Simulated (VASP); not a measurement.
Wanted: the native input for a VASP 6.6.1 run.

```yaml
Task: single point
Functional: PBEsol
Dispersion: D4
Potentials_or_basis: VASP PAW PBE potentials, release 64 (C)
Cutoff: 520 eV
k_mesh: 9 × 9 × 1
Occupations: gaussian, width 0.04 eV
Spin: no spin polarisation
Dipole_correction: yes
Further_INCAR_settings: ALGO = Normal; EDIFF = 1e-06; NBANDS = 26; NELMDL = -8
```

The structure of C lies in POSCAR:

```
C
1.0
    4.9137361002      0.0000000000      0.0000000000
   -2.4568680501      4.2554202903      0.0000000000
    0.0000000000      0.0000000000     21.4996809387
C
8
Direct
    0.4999596539      0.6665590303      0.6989510440
    0.4999327097      0.1667070128      0.6989510440
    1.0000000000      0.6666666667      0.6987601976
    1.0001076364      0.1667339569      0.6989510440
    0.6665590303      0.4999596539      0.6989510440
    0.6666666667      1.0000000000      0.6987601976
    0.1667070128      0.4999327097      0.6989510440
    0.1667339569      1.0001076364      0.6989510440
```

The input as run:

INCAR

```
PREC = Accurate
ENCUT = 520
EDIFF = 1E-6
ISMEAR = 0
SIGMA = 0.04
LREAL = False
LASPH = True
NELM = 120
ALGO = Normal
ISIF = 2
LWAVE = False
LCHARG = True
LDIPOL = True
IDIPOL = 3
DIPOL = 0.5 0.5 0.699
GGA = PS
IVDW = 13
LELF = True
LVHAR = True
LVACPOTAV = True
NBANDS = 26
GGA_COMPAT = False
NELMDL = -8
```

KPOINTS

```
regular mesh
0
Gamma
  9 9 1
```

Potentials or basis: VASP PAW PBE potentials, release 64 (C).

Command:

```bash
$ cat potpaw_PBE.64/C/POTCAR > POTCAR
$ mpirun -np 1 vasp_std > vasp.out
```

Results of the run:

- Largest force: 0.054 eV/Å
- Band gap on the k mesh: zero (filled and empty bands touch)
- Dispersion energy per atom: -0.049 eV

Caveat: the PAW data sets were made with another functional, which shifts forces and pressure a little.

Wall time 3.8 min on 1 thread of Intel Xeon 8481C (shared host), peak memory 0.59 GiB.
